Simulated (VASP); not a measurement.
Input of a VASP 6.6.1 run:

Contents of INCAR:

```
SYSTEM = Sb2Pd2Se
PREC     = Accurate       ! precision mode
ENCUT    = 500            ! plane-wave cutoff, eV
EDIFF    = 1E-6           ! SCF threshold, eV
ISMEAR   = -1             ! smearing method
SIGMA    = 0.0118         ! smearing width, eV
LREAL    = .False.        ! projectors in reciprocal space
LASPH    = .True.         ! aspherical terms in the spheres
NELM     = 120            ! most SCF steps
ALGO     = Normal         ! electronic algorithm
ISIF     = 2              ! what is computed and relaxed
LWAVE    = .False.        ! write WAVECAR
LCHARG   = .False.        ! write CHGCAR
GGA      = PE             ! functional
NBANDS   = 26             ! bands
GGA_COMPAT= .False.
```

The input KPOINTS:

```
Automatic mesh
0
Gamma
  6 6 6
  0 0 0
```

The input POSCAR:

```
Sb2Pd2Se
1.0
    1.9190266000      3.3238470100      0.0000000000
   -1.9190266000      3.3238470100      0.0000000000
    0.0000000000     -2.2158983500      9.1451598400
Sb Pd Se
2 2 1
Direct
    0.3942000000      0.3942000000      0.1826000000
    0.6058000000      0.6058000000      0.8174000000
    0.7854000000      0.7854000000      0.3562000000
    0.2146000000      0.2146000000      0.6438000000
    0.0000000000      0.0000000000      0.0000000000
```

Potentials or basis: VASP PAW PBE potentials, release 64 (Sb, Pd, Se).

The run is started by

```sh
$ cat potpaw_PBE.64/Sb/POTCAR potpaw_PBE.64/Pd/POTCAR potpaw_PBE.64/Se/POTCAR > POTCAR
$ mpirun -np 1 vasp_std > vasp.out
```

Q: Predict the band gap on the k mesh.

A: Zero (bands 18 and 19 overlap by 1.07 eV).

Q: Estimate the pressure.

A: 1.7 GPa.

Forces in eV/Å, atoms in the order of the input:
```
Sb   0.000  0.000  2.666
Sb   0.000  0.000 -2.666
Pd   0.000  0.000  0.035
Pd   0.000  0.000 -0.035
Se   0.000  0.000  0.000
```

Caveat: spin-orbit coupling is left out, which moves the levels of the heavy elements; forces of over 1 eV/Å act on the atoms, so gaps and moduli don't describe the material at rest.

Time and hardware: the PBE single point behind this (5 atoms in its input) needed 2 min (wall time) on one MPI rank of Intel Xeon 8481C. The host was shared with other jobs.
